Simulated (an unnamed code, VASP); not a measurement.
This is a calculation of CdO for VASP 6.6.1.

Contents of INCAR:

```
PREC = Accurate ; ENCUT = 600
EDIFF = 1E-6 ; ISMEAR = -1
SIGMA = 0.05 ; LREAL = False
LASPH = True ; NELM = 120
ALGO = Normal ; ISIF = 2
LWAVE = False ; LCHARG = False
GGA = RP ; IVDW = 12
NBANDS = 16 ; GGA_COMPAT = False
```

Contents of KPOINTS:

```
regular mesh
0
Gamma
  10 10 10
```

File POSCAR:

```
CdO
1.0
    0.0000000000      2.3650600561      2.3650600561
    2.3650600561      0.0000000000      2.3650600561
    2.3650600561      2.3650600561      0.0000000000
Cd O
1 1
Direct
    0.0000000000      0.0000000000      0.0000000000
    0.5000000000      0.5000000000      0.5000000000
```

Potentials or basis: VASP PAW PBE potentials, release 64 (Cd, O).

Launch:

```bash
$ cat potpaw_PBE.64/Cd/POTCAR potpaw_PBE.64/O/POTCAR > POTCAR
$ mpirun -np 1 vasp_std > vasp.out
```

Problem. Translate it to the unnamed code. Potentials there: unnamed-code PAW.

Solution. As run (the cutoff follows the program's own potentials):

File input.yaml:

```yaml
crystal:
  lattice:
    - [0.0, 2.3650600561, 2.3650600561]
    - [2.3650600561, 0.0, 2.3650600561]
    - [2.3650600561, 2.3650600561, 0.0]
  atoms:
    - { symbol: Cd, position: [0.0, 0.0, 0.0] }
    - { symbol: O, position: [0.5, 0.5, 0.5] }
hamiltonian:
  xc: rpbe
  pseudopotentials: { kind: paw }
  dispersion: d3bj
kpoints:
  mp_grid: { grid: [10, 10, 10] }
scf:
  occupations: { method: fermi_dirac, width: 0.05 }
output:
  forces: true
  stress: true
  eigenvalues: true
```

Potentials or basis: unnamed-code PAW.

Run with:

```console
$ dft run input.yaml --threads 2 --pin off --max-ram 5120MiB --backend cpu --events-out ev --progress --plain --runs-dir out
```

Both were run:

|  | VASP | unnamed code | unnamed code less VASP |
| --- | --- | --- | --- |
| gap on the k mesh at the Fermi level (eV) | none | none | - |
| pressure (GPa) | -11.9 | -13.0 | -1.12 |

VASP's potentials were made for PBE, not for RPBE. A gap of «none» marks a metal or a gap that the smearing closes. VASP's potentials hold 18 valence electrons a cell and the unnamed code's 26, so a difference there can come from the potentials and not from the codes.

Cost of the runs:

|  | VASP | unnamed code |
| --- | --- | --- |
| wall time | not given | 0.85 s |
| run on | 1 core | 2 threads |
| processor | AMD EPYC 9R14 (Zen 4) | Arm Neoverse V1 |
| launch command | `mpirun -np 1 vasp_std > vasp.out` | `dft run input.yaml --threads 2 --pin off --max-ram 5120MiB --backend cpu --events-out ev --progress --plain --runs-dir out` |

Each time is that of a single run on a shared host, so it is rough. A time includes anything else that the run computed. The unnamed code was a development build.
